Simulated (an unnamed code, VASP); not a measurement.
**One calculation of Be2Se, two programs**

```xyz
6
Lattice="2.9523 -1.7067 0.1351 2.9523 1.7067 0.1351 -0.4179 0.0000 9.1319" Properties=species:S:1:pos:R:3 pbc="T T T"
Be    5.0327    0.0000    1.6949
Be    4.8242    0.0000    6.2608
Be    3.0041    0.0000    2.9185
Be    2.7956    0.0000    7.4845
Se    4.7193    0.0000    8.5529
Se    4.9277    0.0000    3.9868
```

Change from the starting cell: the structure that the rattled cell fell into.

Alike in both runs: functional PBE; k mesh 6 × 6 × 2; occupations gaussian, width 0.1 eV; no spin polarisation.

The unnamed code relaxed the structure, and its values are those at the end. VASP's run is a single point on that final structure, the one shown.

```csv
,VASP,unnamed code
version,VASP 6.6.1,unnamed code
potentials or method,"VASP PAW PBE potentials, release 64 (Be, Se)","scalar-relativistic, plane waves, PAW"
plane-wave cutoff (eV),520,420
valence electrons in the cell,20,40
```

|  | VASP | unnamed code | unnamed code less VASP |
| --- | --- | --- | --- |
| gap on the k mesh at the Fermi level (eV) | none | none | - |
| pressure (GPa) | 0.1 | -0.1 | -0.16 |
| rms of the force components (eV/Å) | 0.006 | 0.005 | -0.0011 |

A gap of «none» marks a metal or a gap that the smearing closes. VASP's potentials hold 20 valence electrons a cell and the unnamed code's 40, so a difference there can come from the potentials and not from the codes.

Cost of the runs:

- unnamed code: 32 s of wall time on 1 thread of an AMD EPYC 7R43 (Zen 3), started by `dft run input.yaml --threads 1 --pin off --max-ram 2560MiB --backend cpu --events-out ev --progress --plain --runs-dir out`.

Each time is that of a single run on a host shared with other jobs, which can slow it. The unnamed code's time covers its whole relaxation, of 6 steps. The unnamed code was a development build. These times show the scale of the cost.
